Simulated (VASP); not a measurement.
**SnO: single point with PBE+D3(BJ)**

SnO, a slab with vacuum:

```xyz
4
Lattice="3.9734 0.0000 0.0000 0.0000 3.9734 0.0000 0.0000 0.0000 30.6349" Properties=species:S:1:pos:R:3 pbc="T T T"
Sn    2.9800    0.9933   14.1879
Sn    0.9934    2.9800   16.4470
O     0.9933    0.9933   15.3175
O     2.9800    2.9800   15.3175
```

* Program: VASP 6.6.1
* Task: single point
* Functional: PBE
* Dispersion: D3(BJ)
* Potentials or basis: VASP PAW PBE potentials, release 64 (Sn_d, O_h)
* Cutoff: 1000 eV
* k mesh: 6 × 6 × 1
* Occupations: gaussian, width 0.02 eV
* Spin: no spin polarisation
* Dipole correction: yes
* Further INCAR settings: ALGO = Normal; EDIFF = 1e-06; NBANDS = 28; NELMDL = -8

The largest force is 0.076 eV/Å and the band gap on the k mesh is 2.50 eV (least direct gap 2.51 eV). The dispersion energy per atom is -0.127 eV.

Forces on the atoms (eV/Å):
```
Sn   0.000  0.000 -0.076
Sn   0.000  0.000  0.076
O    0.000  0.000  0.000
O    0.000  0.000  0.000
```

Levels at points of the mesh, in eV from the valence-band top:
```csv
k point,band 16,band 17,band 18,band 19,band 20,band 21,band 22,band 23,band 24,band 25
"(0.00, 0.00, 0.00)",-3.80,-2.04,-1.94,-1.94,-0.01,2.50,2.60,4.99,5.02,5.31
"(0.50, 0.00, 0.00)",-3.56,-3.40,-3.40,-0.55,-0.55,3.26,3.26,5.13,5.13,6.73
"(0.50, 0.50, 0.00)",-3.61,-1.30,-1.30,-0.81,-0.81,3.01,3.01,5.14,5.14,6.50
```

Wall time 26 min on 1 thread of AMD EPYC 7R43 64-Core Processor (Zen 3) (shared host), peak memory 1.1 GiB.

Caveat: spin-orbit coupling is left out, which moves the levels of the heavy elements.
